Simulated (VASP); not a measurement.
# Li in VASP: single point with PBE

Aim: the single point of Li with PBE.

All numbers are computed with VASP 6.6.1; they aren't measurements. Logs are shortened: lines on timing, memory, paths and dates and some standing lists are left out, and cuts for length are marked.

## Step 1: The cell of the first run

The cell holds a sublattice, 1 atom: a = 5.862 Å, b = 5.862 Å, c = 5.862 Å, α = 60.00°, β = 60.00°, γ = 60.00°.

## Step 2: Single point, PBE

Contents of INCAR:

```
ALGO     = Normal         # electronic algorithm
EDIFF    = 1E-6           # SCF threshold, eV
ENCUT    = 650            # plane-wave cutoff, eV
GGA      = PE             # functional
GGA_COMPAT= F            
ISIF     = 2              # what is computed and relaxed
ISMEAR   = 0              # smearing method
LASPH    = T              # aspherical terms in the spheres
LCHARG   = F              # write CHGCAR
LREAL    = F              # projectors in reciprocal space
LWAVE    = F              # write WAVECAR
NBANDS   = 8              # bands
NELM     = 120            # most SCF steps
PREC     = Accurate       # precision mode
SIGMA    = 0.1            # smearing width, eV
```

Contents of KPOINTS:

```
k-points
0
Gamma
  6 6 6
```

Contents of POSCAR:

```
Li
1.0
    0.0000000000      4.1448040000      4.1448040000
    4.1448040000      0.0000000000      4.1448040000
    4.1448040000      4.1448040000      0.0000000000
Li
1
Direct
    0.5000000000      0.5000000000      0.5000000000
```

Potentials or basis: VASP PAW PBE potentials, release 64 (Li_sv).

Command:

```
$ cat potpaw_PBE.64/Li_sv/POTCAR > POTCAR
$ mpirun -np 1 vasp_std > vasp.out
```

OUTCAR:

```text
EDIFF = 1E-6
   ENCUT = 650
   GGA = PE
   ISIF = 2
   ISMEAR = 0
   LASPH = T
   LREAL = F
   NELM = 120
   PREC = Accurate

 ion  position               nearest neighbor table
   1  0.500  0.500  0.500-

  LATTYP: Found a face centered cubic cell.
 ALAT       =     8.2896080000

  Lattice vectors:

 A1 = (   0.0000000000,   4.1448040000,   4.1448040000)
 A2 = (   4.1448040000,   0.0000000000,   4.1448040000)
 A3 = (   4.1448040000,   4.1448040000,   0.0000000000)

Analysis of symmetry for initial positions (statically):
=====================================================================
 Subroutine PRICEL returns:
 Original cell was already a primitive cell.

 Routine SETGRP: Setting up the symmetry group for a
 face centered cubic supercell.

 Subroutine GETGRP returns: Found 48 space group operations
 (whereof 48 operations were pure point group operations)
 out of a pool of 48 trial point group operations.

The static configuration has the point symmetry O_h .

Analysis of symmetry for dynamics (positions and initial velocities):
=====================================================================
 Subroutine PRICEL returns:
 Original cell was already a primitive cell.

 Routine SETGRP: Setting up the symmetry group for a
 face centered cubic supercell.

 Subroutine GETGRP returns: Found 48 space group operations
 (whereof 48 operations were pure point group operations)
 out of a pool of 48 trial point group operations.

The dynamic configuration has the point symmetry O_h .

 Subroutine INISYM returns: Found 48 space group operations
 (whereof 48 operations are pure point group operations),
 and found     1 'primitive' translations

----------------------------------------------------------------------------------------

                                     Primitive cell

  volume of cell :     142.4105

  direct lattice vectors                    reciprocal lattice vectors
     0.000000000  4.144804000  4.144804000    -0.120632966  0.120632966  0.120632966
     4.144804000  0.000000000  4.144804000     0.120632966 -0.120632966  0.120632966
     4.144804000  4.144804000  0.000000000     0.120632966  0.120632966 -0.120632966

  length of vectors
     5.861638030  5.861638030  5.861638030     0.208942426  0.208942426  0.208942426

  position of ions in fractional coordinates (direct lattice)
     0.500000000  0.500000000  0.500000000

  ion indices of the primitive-cell ions
   primitive index   ion index
                 1           1

----------------------------------------------------------------------------------------

 KPOINTS: k-points

Automatic generation of k-mesh.
 Grid dimensions read from file:
 generate k-points for:    6    6    6

 Generating k-lattice:

  Cartesian coordinates                     Fractional coordinates (reciprocal lattice)
    -0.020105494  0.020105494  0.020105494     0.166666667  0.000000000  0.000000000
     0.020105494 -0.020105494  0.020105494     0.000000000  0.166666667  0.000000000
     0.020105494  0.020105494 -0.020105494     0.000000000  0.000000000  0.166666667

  Length of vectors
     0.034823738  0.034823738  0.034823738

  Shift w.r.t. Gamma in fractional coordinates (k-lattice)
     0.000000000  0.000000000  0.000000000

 Subroutine IBZKPT returns following result:
 ===========================================

 Found     16 irreducible k-points:

 Following reciprocal coordinates:
            Coordinates               Weight
  0.000000  0.000000  0.000000      1.000000
  0.166667  0.000000  0.000000      8.000000
  0.333333  0.000000  0.000000      8.000000
  0.500000  0.000000  0.000000      4.000000
  0.166667  0.166667  0.000000      6.000000
  0.333333  0.166667  0.000000     24.000000
[... 8 lines left out ...]
 -0.333333  0.333333  0.166667     24.000000
 -0.333333  0.500000  0.166667     12.000000
   k-points           NKPTS =     16   k-points in BZ     NKDIM =     16   number of bands    NBANDS=      8
   number of dos      NEDOS =    301   number of ions     NIONS =      1
   total plane-waves  NPLWV = 125000
   dimension x,y,z NGX =    50 NGY =   50 NGZ =   50
   dimension x,y,z NGXF=   100 NGYF=  100 NGZF=  100
   ions per type =               1
   NGX,Y,Z   is equivalent  to a cutoff of  14.18, 14.18, 14.18 a.u.
   NGXF,Y,Z  is equivalent  to a cutoff of  28.36, 28.36, 28.36 a.u.
 SYSTEM =  unknown system
   PREC   = accura    normal or accurate (medium, high low for compatibility)
   ISTART =      0    job   : 0-new  1-cont  2-samecut
   ICHARG =      2    charge: 1-file 2-atom 10-const
   ISPIN  =      1    spin polarized calculation?
   LNONCOLLINEAR =      F non collinear calculations
   LSORBIT =      F    spin-orbit coupling
   LASPH  =      T    aspherical Exc in radial PAW
   ENCUT  =  650.0 eV  47.77 Ry    6.91 a.u.  12.19 12.19 12.19*2*pi/ulx,y,z
   NELM   =    120;   NELMIN=  2; NELMDL= -5     # of ELM steps
   EDIFF  = 0.1E-05   stopping-criterion for ELM
   LREAL  =      F    real-space projection
   EDIFFG = 0.1E-04   stopping-criterion for IOM
   NSW    =      0    number of steps for IOM
   IBRION =     -1    ionic relax: 0-MD 1-quasi-New 2-CG
   NFREE  =      0    steps in history (QN), initial steepest desc. (CG)
   ISIF   =      2    stress and relaxation
   ISYM   =      2    0-nonsym 1-usesym 2-fastsym
   POTIM  = 0.5000    time-step for ionic-motion
   TEBEG  =    0.0;   TEEND  =   0.0 temperature during run
   PSTRESS=    0.0 pullay stress
   NELECT =       3.0000    total number of electrons
   NUPDOWN=      -1.0000    fix difference up-down
   EMIN   =  10.00;   EMAX   =-10.00  energy-range for DOS
   EFERMI =   0.00;   METHOD = LEGACY
   ISMEAR =     0;   SIGMA  =   0.10  broadening in eV -4-tet -1-fermi 0-gaus
   EFERMI_NEDOS =   21; number of points for ismear=-14 and -15
   IALGO  =     38    algorithm
   IMIX   =      4    mixing-type and parameters
     AMIX     =   0.40;   BMIX     =  1.00
     AMIX_MAG =   1.60;   BMIX_MAG =  1.00
  volume/ion in A,a.u.               =     142.41       961.03
  Fermi-wavevector in a.u.,A,eV,Ry     =   0.452135  0.854411  2.781383  0.204426
  Thomas-Fermi vector in A             =   1.433798
   LORBIT       =      0    0 simple, 1 ext, 2 COOP (PROOUT), +10 PAW based schemes
   GGA     = PE    functional components
   LHFCALC =     F    Hartree Fock is set to
   AEXX    =    0.0000 exact exchange contribution
   IVDW    =     0    specifies the selected vdW correction
   LEPSILON=     F    determine dielectric tensor
   LRPA    =     F    only Hartree local field effects (RPA)
 non-spin polarized calculation
 Gauss-broadening in eV      SIGMA  =   0.10
  energy-cutoff  :      650.00
  volume of cell :      142.41
 maximum number of plane-waves:      5396
 NGX is ok and might be reduce to    50
   NGX = 25   NGY = 25   NGZ = 25

 number of electron       2.9999998 magnetization

 Free energy of the ion-electron system (eV)
  ---------------------------------------------------
  ext. energy  EPLUGINS =         0.00000000
  ---------------------------------------------------
  free energy    TOTEN  =        -0.49978716 eV

  energy without entropy =       -0.49151507  energy(sigma->0) =       -0.49565112

 E-fermi :  -2.0606     XC(G=0):  -3.5789

 val. band max:       -2.1163814632   @ k =   0.5000   0.3333   0.1667
 cond. band min:      -1.9461941218   @ k =   0.5000   0.1667   0.0000
 fundamental gap:      0.1701873414
 Fermi energy:        -2.0606315240

 k-point     1 :       0.0000    0.0000    0.0000
  band No.  band energies     occupation
      1     -51.4965      2.00000
      2      -3.1786      2.00000
      3       1.4378      0.00000
      4       1.4378      0.00000
      5       1.4378      0.00000
      6       3.3980      0.00000
      7       3.6927      0.00000
      8       3.6927      0.00000

 k-point     2 :       0.1667    0.0000    0.0000
  band No.  band energies     occupation
      1     -51.4965      2.00000
      2      -3.0151      2.00000
      3       0.6892      0.00000
      4       1.3341      0.00000
      5       1.3341      0.00000
      6       3.0736      0.00000
      7       3.7717      0.00000
      8       3.8696      0.00000

 k-point     3 :       0.3333    0.0000    0.0000
  band No.  band energies     occupation
      1     -51.4965      2.00000
      2      -2.5340      2.00000
      3      -0.5479      0.00000
      4       1.1793      0.00000
      5       1.1793      0.00000
      6       2.7883      0.00000
      7       3.5467      0.00000
      8       3.5467      0.00000

 k-point     4 :       0.5000    0.0000    0.0000
  band No.  band energies     occupation
      1     -51.4965      2.00000
      2      -1.9431      0.09635
      3      -1.4237      0.00000
      4       1.1191      0.00000
      5       1.1191      0.00000
      6       2.7286      0.00000
      7       3.3356      0.00000
      8       3.3356      0.00000

 k-point     5 :       0.1667    0.1667    0.0000
  band No.  band energies     occupation
      1     -51.4965      2.00000
      2      -2.9607      2.00000
      3       0.9629      0.00000
      4       1.0600      0.00000
      5       1.0600      0.00000
      6       2.7118      0.00000
      7       3.1879      0.00000
      8       4.2800      0.00000
[... 89 lines left out ...]
 k-point    14 :       0.5000    0.3333    0.1667
  band No.  band energies     occupation
      1     -51.4965      2.00000
      2      -2.1164      1.56955
      3      -0.3322      0.00000
      4      -0.0516      0.00000
      5       0.5695      0.00000
      6       2.5552      0.00000
      7       2.9944      0.00000
      8       3.8329      0.00000

 k-point    15 :      -0.3333    0.3333    0.1667
  band No.  band energies     occupation
      1     -51.4965      2.00000
      2      -1.5712      0.00000
      3      -0.9932      0.00000
      4      -0.1781      0.00000
      5       0.3008      0.00000
      6       2.5635      0.00000
      7       3.3880      0.00000
      8       4.0421      0.00000

 k-point    16 :      -0.3333    0.5000    0.1667
  band No.  band energies     occupation
      1     -51.4965      2.00000
      2      -1.3442      0.00000
      3      -0.8978      0.00000
      4      -0.2623      0.00000
      5      -0.0933      0.00000
      6       2.3331      0.00000
      7       2.8102      0.00000
      8       4.5496      0.00000

------------------------ aborting loop because EDIFF is reached ----------------------------------------

  FORCE on cell =-STRESS in cart. coord.  units (eV):
  Direction    XX          YY          ZZ          XY          YZ          ZX
  --------------------------------------------------------------------------------------
  -------------------------------------------------------------------------------------
  Total       -0.7632680     -0.7632680     -0.7632680      0.0000000     -0.0000000      0.0000000
  in kB       -8.5870833     -8.5870833     -8.5870833      0.0000000     -0.0000000      0.0000000
  external PRESSURE =      -8.5870833 kB  Pullay stress =       0.0000000 kB

 VOLUME and BASIS-vectors are now :
 -----------------------------------------------------------------------------
  energy-cutoff  :      650.00
  volume of cell :      142.41
      direct lattice vectors                 reciprocal lattice vectors
     0.000000000  4.144804000  4.144804000    -0.120632966  0.120632966  0.120632966
     4.144804000  0.000000000  4.144804000     0.120632966 -0.120632966  0.120632966
     4.144804000  4.144804000  0.000000000     0.120632966  0.120632966 -0.120632966

 POSITION                                       TOTAL-FORCE (eV/Angst)
 -----------------------------------------------------------------------------------
      4.14480      4.14480      4.14480        -0.000000     -0.000000     -0.000000
 -----------------------------------------------------------------------------------
    total drift:                               -0.000000     -0.000000     -0.000000

  FREE ENERGIE OF THE ION-ELECTRON SYSTEM (eV)
  ---------------------------------------------------
  free  energy   TOTEN  =        -0.4997871644 eV

  energy  without entropy=       -0.4915150694  energy(sigma->0) =       -0.49565112
```

Wall time 45 s (1 thread of Intel Xeon 8259CL, shared host); peak memory 0.29 GiB.

Results:

```yaml
Free_energy: -0.4998 eV
Pressure: -0.9 GPa
Band_gap_on_the_k_mesh: zero (an odd number of electrons rules out a gap without spin polarisation)
```

Levels at points of the mesh, in eV from the Fermi level:
```csv
k point,band 1,band 2,band 3,band 4,band 5,band 6
"(0.00, 0.00, 0.00)",-49.44,-1.12,3.50,3.50,3.50,5.46
"(0.50, 0.00, 0.00)",-49.44,0.12,0.64,3.18,3.18,4.79
"(0.50, 0.50, 0.00)",-49.44,0.63,0.94,2.44,2.44,3.54
```

The gap in the log of VASP goes by the Fermi energy; the results here count the filled bands.